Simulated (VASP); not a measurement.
# MoS2 (l.pb) in VASP: single point with LDA

Aim: the single point of MoS2 (l.pb) with LDA.

Everything below comes from runs of VASP 6.6.1. Logs are shortened: lines on timing, memory, paths and dates and some standing lists are left out, and cuts for length are marked.

### Step 1. The cell of the first run

The cell holds a slab with vacuum, 3 atoms: a = 3.120 Å, b = 3.120 Å, c = 24.833 Å, α = 90.00°, β = 90.00°, γ = 120.00°.

### Step 2. Single point, LDA

Contents of INCAR:

```
SYSTEM = MoS2
ALGO = Normal
DIPOL = 0.5 0.5 0.652
EDIFF = 1E-6
ENCUT = 400
GGA_COMPAT = .FALSE.
IDIPOL = 3
ISIF = 2
ISMEAR = 0
LASPH = .TRUE.
LCHARG = .FALSE.
LDIPOL = .TRUE.
LREAL = .FALSE.
LWAVE = .FALSE.
NBANDS = 20
NELM = 120
NELMDL = -8
PREC = Accurate
SIGMA = 0.04
```

Contents of KPOINTS:

```
k-points
0
G
  12 12 1
  0 0 0
```

Contents of POSCAR:

```
MoS2
1.0
    3.1200735913      0.0000000000      0.0000000000
   -1.5600367957      2.7020629918      0.0000000000
    0.0000000000      0.0000000000     24.8330832871
S Mo
2 1
Direct
    0.3333333333      0.6666666667      0.5886896272
    0.3333333333      0.6666666667      0.7153801701
    1.0000000000      0.0000000000      0.6529178222
```

Potentials or basis: VASP PAW LDA potentials, release 64 (S, Mo_sv).

Command:

```
$ cat potpaw_LDA.64/S/POTCAR potpaw_LDA.64/Mo_sv/POTCAR > POTCAR
$ mpirun -np 1 vasp_std > vasp.out
```

OUTCAR:

```text
SYSTEM = MoS2
   EDIFF = 1E-6
   ENCUT = 400
   ISIF = 2
   ISMEAR = 0
   LASPH = .TRUE.
   LREAL = .FALSE.
   NELM = 120
   NELMDL = -8
   PREC = Accurate

 ion  position               nearest neighbor table
   1  0.333  0.667  0.589-   3 2.41   3 2.41   3 2.41
   2  0.333  0.667  0.715-   3 2.38   3 2.38   3 2.38
   3  0.000  0.000  0.653-   2 2.38   2 2.38   2 2.38   1 2.41   1 2.41   1 2.41

  LATTYP: Found a hexagonal cell.
 ALAT       =     3.1200735913
 C/A-ratio  =     7.9591338346

  Lattice vectors:

 A1 = (   3.1200735913,   0.0000000000,   0.0000000000)
 A2 = (  -1.5600367957,   2.7020629918,   0.0000000000)
 A3 = (   0.0000000000,   0.0000000000,  24.8330832871)

Analysis of symmetry for initial positions (statically):
=====================================================================
 Subroutine PRICEL returns:
 Original cell was already a primitive cell.

 Routine SETGRP: Setting up the symmetry group for a
 hexagonal supercell.

 Subroutine GETGRP returns: Found  6 space group operations
 (whereof  6 operations were pure point group operations)
 out of a pool of 24 trial point group operations.

The static configuration has the point symmetry C_3v.

Analysis of symmetry for dynamics (positions and initial velocities):
=====================================================================
 Subroutine PRICEL returns:
 Original cell was already a primitive cell.

 Routine SETGRP: Setting up the symmetry group for a
 hexagonal supercell.

 Subroutine GETGRP returns: Found  6 space group operations
 (whereof  6 operations were pure point group operations)
 out of a pool of 24 trial point group operations.

The dynamic configuration has the point symmetry C_3v.

 Subroutine INISYM returns: Found  6 space group operations
 (whereof  6 operations are pure point group operations),
 and found     1 'primitive' translations

----------------------------------------------------------------------------------------

                                     Primitive cell

  volume of cell :     209.3587

  direct lattice vectors                    reciprocal lattice vectors
     3.120073591  0.000000000  0.000000000     0.320505261  0.185043799  0.000000000
    -1.560036796  2.702062992  0.000000000     0.000000000  0.370087597  0.000000000
     0.000000000  0.000000000 24.833083287     0.000000000  0.000000000  0.040268862

  length of vectors
     3.120073591  3.120073591 24.833083287     0.370087597  0.370087597  0.040268862

  position of ions in fractional coordinates (direct lattice)
     0.333333333  0.666666667  0.588689627
     0.333333333  0.666666667  0.715380170
     0.000000000  0.000000000  0.652917822

  ion indices of the primitive-cell ions
   primitive index   ion index
                 1           1
                 2           2
                 3           3

----------------------------------------------------------------------------------------

 KPOINTS: k-points

Automatic generation of k-mesh.
 Grid dimensions read from file:
 generate k-points for:   12   12    1

 Generating k-lattice:

  Cartesian coordinates                     Fractional coordinates (reciprocal lattice)
     0.026708772  0.015420317  0.000000000     0.083333333  0.000000000  0.000000000
     0.000000000  0.030840633  0.000000000     0.000000000  0.083333333  0.000000000
     0.000000000  0.000000000  0.040268862     0.000000000  0.000000000  1.000000000

  Length of vectors
     0.030840633  0.030840633  0.040268862

  Shift w.r.t. Gamma in fractional coordinates (k-lattice)
     0.000000000  0.000000000  0.000000000

 Subroutine IBZKPT returns following result:
 ===========================================

 Found     19 irreducible k-points:

 Following reciprocal coordinates:
            Coordinates               Weight
  0.000000  0.000000  0.000000      1.000000
  0.083333  0.000000  0.000000      6.000000
  0.166667  0.000000  0.000000      6.000000
  0.250000  0.000000  0.000000      6.000000
  0.333333  0.000000  0.000000      6.000000
  0.416667 -0.000000  0.000000      6.000000
[... 11 lines left out ...]
  0.333333  0.250000  0.000000     12.000000
  0.333333  0.333333  0.000000      2.000000
   k-points           NKPTS =     19   k-points in BZ     NKDIM =     19   number of bands    NBANDS=     20
   number of dos      NEDOS =    301   number of ions     NIONS =      3
   total plane-waves  NPLWV =  64800
   dimension x,y,z NGX =    20 NGY =   20 NGZ =  162
   dimension x,y,z NGXF=    40 NGYF=   40 NGZF=  324
   ions per type =               2   1
   NGX,Y,Z   is equivalent  to a cutoff of  10.66, 10.66, 10.85 a.u.
   NGXF,Y,Z  is equivalent  to a cutoff of  21.31, 21.31, 21.69 a.u.
 SYSTEM =  MoS2
   PREC   = accura    normal or accurate (medium, high low for compatibility)
   ISTART =      0    job   : 0-new  1-cont  2-samecut
   ICHARG =      2    charge: 1-file 2-atom 10-const
   ISPIN  =      1    spin polarized calculation?
   LNONCOLLINEAR =      F non collinear calculations
   LSORBIT =      F    spin-orbit coupling
   LASPH  =      T    aspherical Exc in radial PAW
   ENCUT  =  400.0 eV  29.40 Ry    5.42 a.u.   5.09  5.09 40.50*2*pi/ulx,y,z
   NELM   =    120;   NELMIN=  2; NELMDL= -8     # of ELM steps
   EDIFF  = 0.1E-05   stopping-criterion for ELM
   LREAL  =      F    real-space projection
   EDIFFG = 0.1E-04   stopping-criterion for IOM
   NSW    =      0    number of steps for IOM
   IBRION =     -1    ionic relax: 0-MD 1-quasi-New 2-CG
   NFREE  =      0    steps in history (QN), initial steepest desc. (CG)
   ISIF   =      2    stress and relaxation
   ISYM   =      2    0-nonsym 1-usesym 2-fastsym
   POTIM  = 0.5000    time-step for ionic-motion
   TEBEG  =    0.0;   TEEND  =   0.0 temperature during run
   PSTRESS=    0.0 pullay stress
   NELECT =      26.0000    total number of electrons
   NUPDOWN=      -1.0000    fix difference up-down
   EMIN   =  10.00;   EMAX   =-10.00  energy-range for DOS
   EFERMI =   0.00;   METHOD = LEGACY
   ISMEAR =     0;   SIGMA  =   0.04  broadening in eV -4-tet -1-fermi 0-gaus
   EFERMI_NEDOS =   21; number of points for ismear=-14 and -15
   IALGO  =     38    algorithm
   IMIX   =      4    mixing-type and parameters
     AMIX     =   0.40;   BMIX     =  1.00
     AMIX_MAG =   1.60;   BMIX_MAG =  1.00
  volume/ion in A,a.u.               =      69.79       470.94
  Fermi-wavevector in a.u.,A,eV,Ry     =   0.816775  1.543480  9.076732  0.667121
  Thomas-Fermi vector in A             =   1.927104
   LORBIT       =      0    0 simple, 1 ext, 2 COOP (PROOUT), +10 PAW based schemes
   GGA     = CA    functional components
   LHFCALC =     F    Hartree Fock is set to
   AEXX    =    0.0000 exact exchange contribution
   IVDW    =     0    specifies the selected vdW correction
   LEPSILON=     F    determine dielectric tensor
   LRPA    =     F    only Hartree local field effects (RPA)
 non-spin polarized calculation
 Gauss-broadening in eV      SIGMA  =   0.04
  energy-cutoff  :      400.00
  volume of cell :      209.36
 maximum number of plane-waves:      3835
   NGX = 11   NGY = 11   NGZ = 81

 dipolmoment           0.000000      0.000000     -0.001419 electrons x Angstroem

 number of electron      25.9999998 magnetization

 dipolmoment           0.000000      0.000000      0.001596 electrons x Angstroem

 Free energy of the ion-electron system (eV)
  ---------------------------------------------------
  ext. energy  EPLUGINS =         0.00000000
  ---------------------------------------------------
  free energy    TOTEN  =       -24.35042747 eV

  energy without entropy =      -24.35042747  energy(sigma->0) =      -24.35042747

 E-fermi :  -2.5529     XC(G=0):  -3.2199

 val. band max:       -2.8457457576   @ k =   0.3333   0.3333   0.0000
 cond. band min:      -0.9745614347   @ k =   0.1667   0.1667   0.0000
 fundamental gap:      1.8711843229
 Fermi energy:        -2.5529118628

 k-point     1 :       0.0000    0.0000    0.0000
  band No.  band energies     occupation
      1     -63.2748      2.00000
      2     -37.6667      2.00000
      3     -37.3663      2.00000
      4     -37.3663      2.00000
      5     -17.0415      2.00000
      6     -15.7157      2.00000
[... 12 lines left out ...]
     19       2.8955      0.00000
     20       3.3979      0.00000

 k-point     2 :       0.0833    0.0000    0.0000
  band No.  band energies     occupation
      1     -63.2714      2.00000
      2     -37.6603      2.00000
      3     -37.3982      2.00000
      4     -37.3735      2.00000
      5     -16.9291      2.00000
      6     -15.6682      2.00000
[... 12 lines left out ...]
     19       3.0373      0.00000
     20       3.5665      0.00000

 k-point     3 :       0.1667    0.0000    0.0000
  band No.  band energies     occupation
      1     -63.2623      2.00000
      2     -37.6431      2.00000
      3     -37.4849      2.00000
      4     -37.3932      2.00000
      5     -16.6088      2.00000
      6     -15.5328      2.00000
[... 12 lines left out ...]
     19       3.4460      0.00000
     20       3.9985      0.00000

 k-point     4 :       0.2500    0.0000    0.0000
  band No.  band energies     occupation
      1     -63.2497      2.00000
      2     -37.6196      2.00000
      3     -37.6016      2.00000
      4     -37.4199      2.00000
      5     -16.1319      2.00000
      6     -15.3328      2.00000
[... 12 lines left out ...]
     19       4.0666      0.00000
     20       4.6832      0.00000

 k-point     5 :       0.3333    0.0000    0.0000
  band No.  band energies     occupation
      1     -63.2371      2.00000
      2     -37.7164      2.00000
      3     -37.5957      2.00000
      4     -37.4465      2.00000
      5     -15.5910      2.00000
      6     -15.1102      2.00000
[... 12 lines left out ...]
     19       4.6714      0.00000
     20       5.1124      0.00000

 k-point     6 :       0.4167   -0.0000    0.0000
  band No.  band energies     occupation
      1     -63.2278      2.00000
      2     -37.7989      2.00000
      3     -37.5782      2.00000
      4     -37.4660      2.00000
      5     -15.1368      2.00000
      6     -14.9254      2.00000
[... 12 lines left out ...]
     19       4.8793      0.00000
     20       5.1466      0.00000

 k-point     7 :       0.5000    0.0000    0.0000
  band No.  band energies     occupation
      1     -63.2245      2.00000
      2     -37.8290      2.00000
      3     -37.5719      2.00000
      4     -37.4730      2.00000
      5     -14.9603      2.00000
      6     -14.8444      2.00000
[... 12 lines left out ...]
     19       5.0021      0.00000
     20       5.4412      0.00000
[... 162 lines left out ...]
 k-point    15 :       0.3333    0.1667    0.0000
  band No.  band energies     occupation
      1     -63.2245      2.00000
      2     -37.7713      2.00000
      3     -37.5720      2.00000
      4     -37.5338      2.00000
      5     -14.9802      2.00000
      6     -14.8301      2.00000
[... 12 lines left out ...]
     19       5.7999      0.00000
     20       5.9006      0.00000

 k-point    16 :       0.4167    0.1667    0.0000
  band No.  band energies     occupation
      1     -63.2215      2.00000
      2     -37.7913      2.00000
      3     -37.5664      2.00000
      4     -37.5462      2.00000
      5     -14.8354      2.00000
      6     -14.7428      2.00000
[... 12 lines left out ...]
     19       6.2985      0.00000
     20       6.4207      0.00000

 k-point    17 :       0.2500    0.2500    0.0000
  band No.  band energies     occupation
      1     -63.2245      2.00000
      2     -37.7440      2.00000
      3     -37.5720      2.00000
      4     -37.5622      2.00000
      5     -14.9873      2.00000
      6     -14.8245      2.00000
[... 12 lines left out ...]
     19       5.6215      0.00000
     20       5.8760      0.00000

 k-point    18 :       0.3333    0.2500    0.0000
  band No.  band energies     occupation
      1     -63.2198      2.00000
      2     -37.7495      2.00000
      3     -37.6085      2.00000
      4     -37.5633      2.00000
      5     -14.7670      2.00000
      6     -14.6770      2.00000
[... 12 lines left out ...]
     19       5.4274      0.00000
     20       6.4436      0.00000

 k-point    19 :       0.3333    0.3333    0.0000
  band No.  band energies     occupation
      1     -63.2181      2.00000
      2     -37.7140      2.00000
      3     -37.6635      2.00000
      4     -37.5601      2.00000
      5     -14.7023      2.00000
      6     -14.6015      2.00000
[... 12 lines left out ...]
     19       4.6814      0.00000
     20       6.7149      0.00000

------------------------ aborting loop because EDIFF is reached ----------------------------------------

 vacuum level on the upper side and lower side of the slab       (xc-potential included)         0.009        -0.025

  FORCE on cell =-STRESS in cart. coord.  units (eV):
  Direction    XX          YY          ZZ          XY          YZ          ZX
  --------------------------------------------------------------------------------------
  -------------------------------------------------------------------------------------
  Total       -0.4418431     -0.4418431     -1.2655655      0.0000000      0.0000000     -0.0000000
  in kB       -3.3813308     -3.3813308     -9.6851035      0.0000000      0.0000000     -0.0000000
  external PRESSURE =      -5.4825884 kB  Pullay stress =       0.0000000 kB

 VOLUME and BASIS-vectors are now :
 -----------------------------------------------------------------------------
  energy-cutoff  :      400.00
  volume of cell :      209.36
      direct lattice vectors                 reciprocal lattice vectors
     3.120073591  0.000000000  0.000000000     0.320505261  0.185043799  0.000000000
    -1.560036796  2.702062992  0.000000000     0.000000000  0.370087597  0.000000000
     0.000000000  0.000000000 24.833083287     0.000000000  0.000000000  0.040268862

 POSITION                                       TOTAL-FORCE (eV/Angst)
 -----------------------------------------------------------------------------------
     -0.00000      1.80138     14.61898         0.000000     -0.000000      0.704906
     -0.00000      1.80138     17.76510        -0.000000      0.000000     -0.030667
      0.00000      0.00000     16.21396        -0.000000      0.000000     -0.674239
 -----------------------------------------------------------------------------------
    total drift:                               -0.000000      0.000000      0.001058

  FREE ENERGIE OF THE ION-ELECTRON SYSTEM (eV)
  ---------------------------------------------------
  free  energy   TOTEN  =       -24.3504274694 eV

  energy  without entropy=      -24.3504274694  energy(sigma->0) =      -24.35042747

 vacuum level on the upper side and lower side of the slab         3.283         3.249
```

Run time: 2 min. Hardware: 1 thread of Intel Xeon 8259CL, shared host; peak memory 0.22 GiB.

What came out:

| Property | Result |
| --- | --- |
| Free energy | -24.3504 eV |
| Largest force | 0.705 eV/Å |
| Band gap on the k mesh | 1.87 eV, indirect (least direct gap 1.90 eV) |

Forces on the atoms (eV/Å):
```
S    0.000  0.000  0.705
S    0.000  0.000 -0.031
Mo   0.000  0.000 -0.674
```

Levels at points of the mesh, in eV from the valence-band top:
```csv
k point,band 11,band 12,band 13,band 14,band 15,band 16
"(0.00, 0.00, 0.00)",-1.37,-1.37,-0.19,2.92,2.92,3.19
"(0.50, 0.00, 0.00)",-1.99,-0.79,-0.65,2.48,2.94,3.92
```
